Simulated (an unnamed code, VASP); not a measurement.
# RuS2: VASP beside the unnamed code

```
Ru S
1.0
     5.04445    0.00000    0.00000
     0.00000    5.04445    0.00000
     0.00000    0.00000    5.04445
Ru S
2 4
Cartesian
  0.0000 0.0000 0.0000
  2.5222 2.5222 2.5222
  1.2611 1.2611 1.2611
  1.2611 3.7833 3.7833
  3.7833 3.7833 1.2611
  3.7833 1.2611 3.7833
```

Alike in both runs: functional PBE; k mesh 4 × 4 × 4; occupations gaussian, width 0.1 eV; no spin polarisation.

The unnamed code relaxed the structure, and its values are those at the end. VASP's run is a single point on that final structure, the one shown.

|  | VASP | unnamed code |
| --- | --- | --- |
| version | VASP 6.6.1 | unnamed code |
| potentials or method | VASP PAW PBE potentials, release 64 (Ru_pv, S) | scalar-relativistic, plane waves, PAW |
| plane-wave cutoff (eV) | 520 | 420 |
| valence electrons in the cell | 52 | 56 |

```csv
,VASP,unnamed code,unnamed code less VASP
gap on the k mesh at the Fermi level (eV),none,none,-
pressure (GPa),-0.1,0.1,+0.20
```

A gap of «none» marks a metal or a gap that the smearing closes. With one functional, cell and mesh, what is left measures potentials, basis and numerics. VASP's potentials hold 52 valence electrons a cell and the unnamed code's 56, so a difference there can come from the potentials and not from the codes.

Cost of the runs:

|  | VASP | unnamed code |
| --- | --- | --- |
| wall time | not given | 14 s |
| run on | 1 core | 1 thread |
| processor | Intel Xeon Platinum 8259CL (Skylake/Cascade Lake) | AMD EPYC 7B13 (Zen 3) |
| launch command | `mpirun -np 1 vasp_std > vasp.out` | `dft run input.yaml --threads 1 --pin off --max-ram 2560MiB --backend cpu --events-out ev --progress --plain --runs-dir out` |

Each time is that of a single run on a shared host, so it is rough. The unnamed code's time covers its whole relaxation, of 8 steps. The unnamed code was a development build.
